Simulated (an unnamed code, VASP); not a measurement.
## Bi2Te3 in VASP and in the unnamed code

```
CELL_PARAMETERS angstrom
2.22344 1.28370 10.72010
-2.22344 1.28370 10.72010
0.00000 -2.56740 10.72010
ATOMIC_POSITIONS crystal
Bi 0.39723 0.39723 0.39723
Bi 0.60277 0.60277 0.60277
Te 0.00000 0.00000 0.00000
Te 0.21601 0.21601 0.21601
Te 0.78399 0.78399 0.78399
```

Alike in both runs: functional PBE; k mesh 12 × 12 × 12; occupations gaussian, width 0.02 eV; no spin polarisation.

The unnamed code relaxed the structure, and its values are those at the end. VASP's run is a single point on that final structure, the one shown.

|  | VASP | unnamed code |
| --- | --- | --- |
| version | VASP 6.6.1 | unnamed code |
| potentials or method | VASP PAW PBE potentials, release 64 (Bi_d, Te) | scalar-relativistic, plane waves, PAW |
| plane-wave cutoff (eV) | 520 | 420 |
| valence electrons in the cell | 48 | 78 |

```csv
,VASP,unnamed code,unnamed code less VASP
gap on the k mesh at the Fermi level (eV),0.54,0.55,+0.008
least direct gap on the mesh (eV),0.54,0.55,+0.008
pressure (GPa),0.0,0.0,+0.01
rms of the force components (eV/Å),0.005,0.000,-0.0042
```

VASP's potentials hold 48 valence electrons a cell and the unnamed code's 78, so a difference there can come from the potentials and not from the codes.

Neither program's run includes spin-orbit coupling.

Cost of the runs:

|  | VASP | unnamed code |
| --- | --- | --- |
| wall time | not given | 230 s |
| run on | 1 core | 1 thread |
| processor | AMD EPYC 9R45 (Zen 5) | Arm Neoverse V1 |
| launch command | `mpirun -np 1 vasp_std > vasp.out` | `dft run input.yaml --threads 1 --pin off --max-ram 2560MiB --backend cpu --events-out ev --progress --plain --runs-dir out` |

Each run was timed once on a shared host, so it is rough. The unnamed code's time covers its whole relaxation, of 2 steps. The unnamed code was a development build.
